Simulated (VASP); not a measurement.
# Na2MgCuC6N6: single point with PBE

Na2MgCuC6N6:

```
Na Mg Cu C N
1.0
     0.00000    5.15750    5.15750
     5.15750    0.00000    5.15750
     5.15750    5.15750    0.00000
Na Mg Cu C N
2 1 1 6 6
Cartesian
  2.5787 2.5787 2.5787
  7.7363 7.7363 7.7363
  0.0000 0.0000 0.0000
  5.1575 5.1575 5.1575
  1.9800 5.1575 5.1575
  5.1575 1.9800 5.1575
  5.1575 5.1575 1.9800
  8.3350 5.1575 5.1575
  5.1575 8.3350 5.1575
  5.1575 5.1575 8.3350
  3.1500 5.1575 5.1575
  5.1575 3.1500 5.1575
  5.1575 5.1575 3.1500
  7.1650 5.1575 5.1575
  5.1575 7.1650 5.1575
  5.1575 5.1575 7.1650
```

| Item | Value |
| --- | --- |
| Program | VASP 6.6.1 |
| Task | single point |
| Functional | PBE |
| Potentials or basis | VASP PAW PBE potentials, release 64 (Na_pv, Mg, Cu, C, N) |
| Cutoff | 520 eV |
| k mesh | 4 × 4 × 4 |
| Occupations | gaussian, width 0.1 eV |
| Spin | collinear spin |
| Starting moments | [0.0, 0.0, 0.0, 1.0, 0.0, 0.0, 0.0, 0.0, 0.0, 0.0, 0.0, 0.0, 0.0, 0.0, 0.0, 0.0] μB |

| Property | Result |
| --- | --- |
| Pressure | 9.7 GPa |
| Largest force | 2.042 eV/Å |
| Net moment | 0.00 μB per cell |
| Valence electrons inside the program's atomic spheres | Na 5.95; Mg 0.68; Cu 9.93; C 2.63; N 3.89 |

Forces on the atoms (eV/Å):
```
Na   0.000  0.000  0.000
Na   0.000  0.000  0.000
Mg   0.000  0.000  0.000
Cu   0.000  0.000  0.000
C    2.042  0.000  0.000
C    0.000  2.042  0.000
C    0.000  0.000  2.042
C   -2.042  0.000  0.000
C    0.000 -2.042  0.000
C    0.000  0.000 -2.042
N   -0.061  0.000  0.000
N    0.000 -0.061  0.000
N    0.000  0.000 -0.061
N    0.061  0.000  0.000
N    0.000  0.061  0.000
N    0.000  0.000  0.061
```

Levels at points of the mesh, in eV from the Fermi level:
Spin up:
```csv
k point,band 39,band 40,band 41,band 42,band 43,band 44
"(0.00, 0.00, 0.00)",-2.30,0.05,0.05,1.86,2.74,2.74
"(0.50, 0.00, 0.00)",-2.03,-0.10,-0.10,2.72,2.88,3.09
"(0.50, 0.50, 0.00)",-2.01,-0.17,0.06,2.68,2.95,3.58
```
Spin down:
```
           k point  band 39  band 40  band 41  band 42  band 43  band 44
(0.00, 0.00, 0.00)    -2.30     0.05     0.05     1.86     2.74     2.74
(0.50, 0.00, 0.00)    -2.03    -0.10    -0.10     2.72     2.88     3.09
(0.50, 0.50, 0.00)    -2.01    -0.17     0.06     2.68     2.95     3.58
```

Wall time 28 min on 1 thread of AMD EPYC (Zen 3), on a shared host, peak memory 0.6 GiB.

Caveat: the cell stands under pressure; forces of over 1 eV/Å act on the atoms, so gaps and moduli don't describe the material at rest. With open d or f shells a metallic result of PBE can be an artefact of self-interaction; +U or a hybrid may open a gap.
